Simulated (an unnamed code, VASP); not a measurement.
**CdTe in VASP and in the unnamed code**

```xyz
2
Lattice="-0.0219 3.2581 3.2581 3.2581 -0.0219 3.2581 3.2581 3.2581 -0.0219" Properties=species:S:1:pos:R:3 pbc="T T T"
Cd   -0.0045   -0.0045   -0.0045
Te    1.6280    1.6280    1.6280
```

Change from the starting cell: shear_111 strain -1.0%.

Alike in both runs: task single point; functional PBE; k mesh 6 × 6 × 6; occupations fermi-dirac, width 0.02 eV; no spin polarisation.

|  | VASP | unnamed code |
| --- | --- | --- |
| version | VASP 6.6.1 | unnamed code |
| potentials or method | VASP PAW PBE potentials, release 64 (Cd, Te) | plane waves, PAW |
| plane-wave cutoff (eV) | 520 | 420 |
| valence electrons in the cell | 18 | 36 |

VASP gave:

| Item | Value |
| --- | --- |
| pressure (GPa) | 1.5 |
| traceless stress, the component that is largest in VASP (GPa) | 0.12 |

Task: Estimate the unnamed code's values.

Result: Pressure (GPa): 1.4; traceless stress, the component that is largest in VASP (GPa): 0.12.

VASP's potentials hold 18 valence electrons a cell and the unnamed code's 36, so a difference there can come from the potentials and not from the codes.

Neither program's run includes spin-orbit coupling.

Time and hardware:

|  | VASP | unnamed code |
| --- | --- | --- |
| wall time | not given | 0.76 s |
| run on | 1 core | 4 threads |
| processor | Intel Xeon 6975P-C | Intel Xeon 6975P-C (Granite Rapids) |
| launch command | `mpirun -np 1 vasp_std > vasp.out` | `dft run input.yaml --threads 4 --pin off --max-ram 4608MiB --backend cpu --events-out ev --progress --plain --runs-dir out` |

Each run was timed once on a host shared with other jobs, which can slow it. A time includes anything else that the run computed. The unnamed code was a development build.
